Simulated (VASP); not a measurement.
# Ag in VASP: a series of runs

Runs on Ag. Level: r2SCAN. Tasks: single point.

Everything below comes from runs of VASP 6.6.1. Logs are shortened: lines on timing, memory, paths and dates and some standing lists are left out, and cuts for length are marked.

**1. The cell of the first run**

The cell holds a slab with vacuum, 5 atoms: a = 2.902 Å, b = 2.902 Å, c = 24.478 Å, α = 90.00°, β = 90.00°, γ = 120.00°.

**2. Single point, r2SCAN**

The input, POSCAR:

```
Ag
1.0
    2.9020758515      0.0000000000      0.0000000000
   -1.4510379258      2.5132714111      0.0000000000
    0.0000000000      0.0000000000     24.4781400414
Ag
5
Direct
    0.6666666667      0.3333333333      0.3063958286
    0.3333333333      0.6666666667      0.4031979143
    0.0000000000      0.0000000000      0.5000000000
    0.6666666667      0.3333333333      0.5968020857
    0.3333333333      0.6666666667      0.6936041714
```

The input, INCAR.step1:

```
SYSTEM = Ag
PREC = Accurate
ENCUT = 440
ISMEAR = 0
SIGMA = 0.1
LREAL = .FALSE.
LASPH = .TRUE.
NELM = 120
LDIPOL = .TRUE.
IDIPOL = 3
DIPOL = 0.5 0.5 0.500
NBANDS = 36
GGA = PE
ALGO = Normal
EDIFF = 1E-5
LWAVE = .TRUE.
LCHARG = .FALSE.
GGA_COMPAT = .FALSE.
NELMDL = -8
```

The input, INCAR.step2:

```
SYSTEM = Ag
PREC = Accurate
ENCUT = 440
EDIFF = 1E-6
ISMEAR = 0
SIGMA = 0.1
LREAL = .FALSE.
LASPH = .TRUE.
NELM = 120
ALGO = Normal
ISIF = 2
LWAVE = .FALSE.
LCHARG = .FALSE.
LDIPOL = .TRUE.
IDIPOL = 3
DIPOL = 0.5 0.5 0.500
METAGGA = R2SCAN
LMIXTAU = .TRUE.
NBANDS = 36
ISTART = 1
GGA_COMPAT = .FALSE.
```

The input, KPOINTS:

```
regular mesh
0
G
  12 12 1
  0 0 0
```

Potentials or basis: VASP PAW PBE potentials, release 64 (Ag).

Command:

```sh
> cat potpaw_PBE.64/Ag/POTCAR > POTCAR
> cp INCAR.step1 INCAR
> mpirun -np 1 vasp_std > vasp.out
> cp INCAR.step2 INCAR
> mpirun -np 1 vasp_std > vasp.out
```

OUTCAR:

```text
SYSTEM = Ag
   PREC = Accurate
   ENCUT = 440
   EDIFF = 1E-6
   ISMEAR = 0
   LREAL = .FALSE.
   LASPH = .TRUE.
   NELM = 120
   ISIF = 2
   METAGGA = R2SCAN
   ISTART = 1

 ion  position               nearest neighbor table
   1  0.667  0.333  0.306-   2 2.90   2 2.90   2 2.90
   2  0.333  0.667  0.403-   1 2.90   1 2.90   3 2.90   3 2.90   3 2.90   1 2.90
   3  0.000  0.000  0.500-   2 2.90   4 2.90   4 2.90   2 2.90   4 2.90   2 2.90
   4  0.667  0.333  0.597-   5 2.90   5 2.90   3 2.90   3 2.90   3 2.90   5 2.90
   5  0.333  0.667  0.694-   4 2.90   4 2.90   4 2.90

  LATTYP: Found a hexagonal cell.
 ALAT       =     2.9020758515
 C/A-ratio  =     8.4347002952

  Lattice vectors:

 A1 = (   2.9020758515,   0.0000000000,   0.0000000000)
 A2 = (  -1.4510379258,   2.5132714111,   0.0000000000)
 A3 = (   0.0000000000,   0.0000000000,  24.4781400414)

Analysis of symmetry for initial positions (statically):
=====================================================================
 Subroutine PRICEL returns:
 Original cell was already a primitive cell.

 Routine SETGRP: Setting up the symmetry group for a
 hexagonal supercell.

 Subroutine GETGRP returns: Found 12 space group operations
 (whereof 12 operations were pure point group operations)
 out of a pool of 24 trial point group operations.

The static configuration has the point symmetry D_3d.

Analysis of symmetry for dynamics (positions and initial velocities):
=====================================================================
 Subroutine PRICEL returns:
 Original cell was already a primitive cell.

 Routine SETGRP: Setting up the symmetry group for a
 hexagonal supercell.

 Subroutine GETGRP returns: Found 12 space group operations
 (whereof 12 operations were pure point group operations)
 out of a pool of 24 trial point group operations.

The dynamic configuration has the point symmetry D_3d.

 Subroutine INISYM returns: Found 12 space group operations
 (whereof 12 operations are pure point group operations),
 and found     1 'primitive' translations

----------------------------------------------------------------------------------------

                                     Primitive cell

  volume of cell :     178.5363

  direct lattice vectors                    reciprocal lattice vectors
[... 92 lines left out ...]
   NFREE  =      0    steps in history (QN), initial steepest desc. (CG)
   ISIF   =      2    stress and relaxation
   ISYM   =      2    0-nonsym 1-usesym 2-fastsym
   POTIM  = 0.5000    time-step for ionic-motion
   TEBEG  =    0.0;   TEEND  =   0.0 temperature during run
   PSTRESS=    0.0 pullay stress
   NELECT =      55.0000    total number of electrons
   NUPDOWN=      -1.0000    fix difference up-down
   EMIN   =  10.00;   EMAX   =-10.00  energy-range for DOS
   EFERMI =   0.00;   METHOD = LEGACY
   ISMEAR =     0;   SIGMA  =   0.10  broadening in eV -4-tet -1-fermi 0-gaus
   EFERMI_NEDOS =   21; number of points for ismear=-14 and -15
   IALGO  =     38    algorithm
   IMIX   =      4    mixing-type and parameters
     AMIX     =   0.40;   BMIX     =  1.00
     AMIX_MAG =   1.60;   BMIX_MAG =  1.00
  volume/ion in A,a.u.               =      35.71       240.96
  Fermi-wavevector in a.u.,A,eV,Ry     =   1.105656  2.089388 16.632798  1.222476
  Thomas-Fermi vector in A             =   2.242147
   LORBIT       =      0    0 simple, 1 ext, 2 COOP (PROOUT), +10 PAW based schemes
   METAGGA = R2SCAN    functional components
   LHFCALC =     F    Hartree Fock is set to
   AEXX    =    0.0000 exact exchange contribution
   IVDW    =     0    specifies the selected vdW correction
   LEPSILON=     F    determine dielectric tensor
   LRPA    =     F    only Hartree local field effects (RPA)
 non-spin polarized calculation
 Gauss-broadening in eV      SIGMA  =   0.10
  energy-cutoff  :      440.00
  volume of cell :      178.54
 maximum number of plane-waves:      3807
 NGX is ok and might be reduce to    20

 dipolmoment           0.000000      0.000000      0.000000 electrons x Angstroem

 number of electron      55.0000003 magnetization

 dipolmoment           0.000000      0.000000     -0.000000 electrons x Angstroem

 Free energy of the ion-electron system (eV)
  ---------------------------------------------------
  ext. energy  EPLUGINS =         0.00000000
  ---------------------------------------------------
  free energy    TOTEN  =      -105.93230161 eV

  energy without entropy =     -105.92460495  energy(sigma->0) =     -105.92845328

 E-fermi :   1.7291     XC(G=0):  -6.8304

 val. band max:        1.6482416644   @ k =   0.2500   0.0833   0.0000
 cond. band min:       1.8043124667   @ k =   0.0833   0.0833   0.0000
 fundamental gap:      0.1560708023
 Fermi energy:         1.7290938806

 k-point     1 :       0.0000    0.0000    0.0000
  band No.  band energies     occupation
      1      -5.8330      2.00000
      2      -5.1988      2.00000
      3      -4.8159      2.00000
      4      -4.6426      2.00000
      5      -4.5783      2.00000
      6      -3.3427      2.00000
[... 730 lines left out ...]
     35       8.2309      0.00000
     36       8.5361      0.00000

------------------------ aborting loop because EDIFF is reached ----------------------------------------

 vacuum level on the upper side and lower side of the slab       (xc-potential included)         0.056         0.056

  FORCE on cell =-STRESS in cart. coord.  units (eV):
  Direction    XX          YY          ZZ          XY          YZ          ZX
  --------------------------------------------------------------------------------------
  -------------------------------------------------------------------------------------
  Total       -1.0170936     -1.0170936     -0.2646977      0.0000000      0.0000000      0.0000000
  in kB       -9.1273552     -9.1273552     -2.3753859      0.0000000      0.0000000      0.0000000
  external PRESSURE =      -6.8766988 kB  Pullay stress =       0.0000000 kB

 VOLUME and BASIS-vectors are now :
 -----------------------------------------------------------------------------
  energy-cutoff  :      440.00
  volume of cell :      178.54
      direct lattice vectors                 reciprocal lattice vectors
     2.902075851  0.000000000  0.000000000     0.344580931  0.198943894  0.000000000
    -1.451037926  2.513271411  0.000000000     0.000000000  0.397887787  0.000000000
     0.000000000  0.000000000 24.478140041     0.000000000  0.000000000  0.040852777

 POSITION                                       TOTAL-FORCE (eV/Angst)
 -----------------------------------------------------------------------------------
      1.45104      0.83776      7.50000         0.000000     -0.000000     -0.016658
     -0.00000      1.67551      9.86954        -0.000000      0.000000      0.082453
      0.00000      0.00000     12.23907        -0.000000      0.000000     -0.000000
      1.45104      0.83776     14.60861         0.000000     -0.000000     -0.082453
     -0.00000      1.67551     16.97814        -0.000000      0.000000      0.016658
 -----------------------------------------------------------------------------------
    total drift:                                0.000000     -0.000000      0.000000

  FREE ENERGIE OF THE ION-ELECTRON SYSTEM (eV)
  ---------------------------------------------------
  free  energy   TOTEN  =      -105.9323016112 eV

  energy  without entropy=     -105.9246049468  energy(sigma->0) =     -105.92845328

 vacuum level on the upper side and lower side of the slab         6.194         6.194
```

It took 6.6 min on 1 thread of Intel Xeon Platinum 8488C (Sapphire Rapids), shared host; peak memory 0.29 GiB.

What came out:

```yaml
Free_energy: -105.9323 eV
Largest_force: 0.082 eV/Å
Band_gap_on_the_k_mesh: zero (an odd number of electrons rules out a gap without spin polarisation)
```

Forces on the atoms (eV/Å):
```
Ag   0.000  0.000 -0.017
Ag   0.000  0.000  0.082
Ag   0.000  0.000  0.000
Ag   0.000  0.000 -0.082
Ag   0.000  0.000  0.017
```

Caveat: the PAW data sets were made with another functional, which shifts forces and pressure a little.

**3. Single point, r2SCAN (atoms taken out)**

The input, POSCAR:

```
Ag
1.0
    2.9020758515      0.0000000000      0.0000000000
   -1.4510379258      2.5132714111      0.0000000000
    0.0000000000      0.0000000000     26.8476750517
Ag
6
Direct
    0.6666666667      0.3333333333      0.2793537983
    0.3333333333      0.6666666667      0.3676122790
    0.0000000000      0.0000000000      0.4558707597
    0.6666666667      0.3333333333      0.5441292403
    0.3333333333      0.6666666667      0.6323877210
    0.0000000000      0.0000000000      0.7206462017
```

The input, INCAR.step1:

```
PREC = Accurate
ENCUT = 520
ISMEAR = 0
SIGMA = 0.1
LREAL = False
LASPH = True
NELM = 100
LDIPOL = True
IDIPOL = 3
DIPOL = 0.5 0.5 0.500
NBANDS = 42
GGA = PE
ALGO = Normal
EDIFF = 1E-4
LWAVE = True
LCHARG = False
```

The input, INCAR.step2:

```
PREC = Accurate
ENCUT = 520
EDIFF = 1E-7
ISMEAR = 0
SIGMA = 0.1
LREAL = False
LASPH = True
NELM = 100
ALGO = Normal
ISIF = 2
LWAVE = False
LCHARG = False
LDIPOL = True
IDIPOL = 3
DIPOL = 0.5 0.5 0.500
METAGGA = R2SCAN
LMIXTAU = True
NBANDS = 42
ISTART = 1
```

The input, KPOINTS:

```
regular mesh
0
Gamma
  12 12 1
```

Potentials or basis: VASP PAW PBE potentials, release 64 (Ag).

Command:

```sh
> cat potpaw_PBE.64/Ag/POTCAR > POTCAR
> cp INCAR.step1 INCAR
> mpirun -np 1 vasp_std > vasp.out
> cp INCAR.step2 INCAR
> mpirun -np 1 vasp_std > vasp.out
```

Run time: 34 min. Hardware: 1 thread of Intel Xeon Platinum 8259CL at 2.50GHz (Skylake/Cascade Lake), shared host; peak memory 0.43 GiB.

Results (log left out):

```
Free energy            : -127.3018 eV
Largest force          : 0.073 eV/Å
Band gap on the k mesh : zero (bands 33 and 34 overlap by 6.72 eV)
```

Forces on the atoms (eV/Å):
```
Ag   0.000  0.000  0.073
Ag   0.000  0.000  0.007
Ag   0.000  0.000 -0.002
Ag   0.000  0.000  0.002
Ag   0.000  0.000 -0.007
Ag   0.000  0.000 -0.073
```

Levels at points of the mesh, in eV from the Fermi level:
```csv
k point,band 29,band 30,band 31,band 32,band 33,band 34,band 35,band 36,band 37,band 38
"(0.00, 0.00, 0.00)",-3.72,-3.72,-3.49,-3.49,-3.34,-3.34,-2.42,-0.59,0.12,4.09
"(0.50, 0.00, 0.00)",-3.08,-3.07,-0.05,0.48,0.95,1.29,1.56,1.70,3.84,4.34
```

Caveat: the cell differs from its parent crystal (atoms taken out); the PAW data sets were made with another functional, which shifts forces and pressure a little.

The gap in the log of VASP goes by the Fermi energy; the results here count the filled bands.